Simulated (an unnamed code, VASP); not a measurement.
TiMoSe4 in VASP and in the unnamed code

```
Ti Mo Se
1.0
     3.85965    0.00000    0.00000
     0.00000    3.85965    0.00000
     0.00000    0.00000    9.62695
Ti Mo Se
1 1 4
Direct
  0.50000 0.50000 0.50000
  0.00000 0.00000 0.50000
  0.50000 0.50000 0.22698
  0.50000 0.50000 0.77302
  0.00000 0.00000 0.24045
  0.00000 0.00000 0.75955
```

Alike in both runs: functional PBE; k mesh 10 × 10 × 4; occupations gaussian, width 0.1 eV; no spin polarisation.

The unnamed code relaxed the structure, and its values are those at the end. VASP's run is a single point on that final structure, the one shown.

|  | VASP | unnamed code |
| --- | --- | --- |
| version | VASP 6.6.1 | unnamed code |
| potentials or method | VASP PAW PBE potentials, release 64 (Ti_sv, Mo_sv, Se) | scalar-relativistic, plane waves, PAW |
| plane-wave cutoff (eV) | 520 | 420 |
| valence electrons in the cell | 50 | 90 |

The unnamed code gave:

| Property | Result |
| --- | --- |
| gap on the k mesh at the Fermi level (eV) | none |
| pressure (GPa) | 0.0 |
| rms of the force components (eV/Å) | 0.001 |

Task: Which values does VASP return?

Result: gap on the k mesh at the Fermi level (eV): none; pressure (GPa): 0.1; rms of the force components (eV/Å): 0.005.

A gap of «none» marks a metal or a gap that the smearing closes. VASP's potentials hold 50 valence electrons a cell and the unnamed code's 90, so a difference there can come from the potentials and not from the codes.

Cost of the runs:

- unnamed code: 299 s of wall time on 1 thread of an Intel Xeon Platinum 8259CL (Skylake/Cascade Lake), started by `dft run input.yaml --threads 1 --pin off --max-ram 2560MiB --backend cpu --events-out ev --progress --plain --runs-dir out`.

Each time is that of a single run on a host shared with other jobs, which can slow it. The unnamed code's time covers its whole relaxation, of 8 steps. The unnamed code was a development build.
